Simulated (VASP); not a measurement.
A run of VASP 6.6.1:

File INCAR:

```
PREC = Accurate
ENCUT = 520
EDIFF = 1E-6
ISMEAR = -5
SIGMA = 0.05
LREAL = False
LASPH = True
NELM = 120
ALGO = Normal
ISIF = 2
LWAVE = False
LCHARG = False
GGA = PS
NBANDS = 65
GGA_COMPAT = False
```

File KPOINTS:

```
Automatic mesh
0
Gamma
  2 2 2
  0.5 0.5 0.5
```

POSCAR

```
Sn2IO3
1.0
    4.7690460000      0.0000000000      0.0000000000
    0.0000000000      4.7690460000      0.0000000000
    0.0000000000      0.0000000000      6.4242020000
Sn O I
4 6 2
Direct
    0.9851050000      0.0055690000      0.0024930000
    0.9921940000      0.0014620000      0.4955260000
    0.4944040000      0.4994900000      0.2461690000
    0.5042400000      0.5049190000      0.7563700000
    0.3126320000      0.2962710000      0.0009120000
    0.6872240000      0.7003330000      0.9978950000
    0.2128160000      0.8152620000      0.2506150000
    0.1959430000      0.8156800000      0.7516780000
    0.8042250000      0.1922060000      0.2498040000
    0.7953610000      0.2071560000      0.7497050000
    0.2997170000      0.3125780000      0.5021770000
    0.6906040000      0.6831600000      0.4991600000
```

Potentials or basis: VASP PAW PBE potentials, release 64 (Sn_d, O, I).

Command:

```bash
$ cat potpaw_PBE.64/Sn_d/POTCAR potpaw_PBE.64/O/POTCAR potpaw_PBE.64/I/POTCAR > POTCAR
$ mpirun -np 1 vasp_std > vasp.out
```

Hardware: 1 thread of Intel Xeon 8481C, with other jobs on the host.

Problem. Estimate the wall time of this run.

Solution. Run time: 58 s on 1 thread of Intel Xeon 8481C, with other jobs on the host, peak memory 0.26 GiB. Counts: scf iterations 17, k points 4.
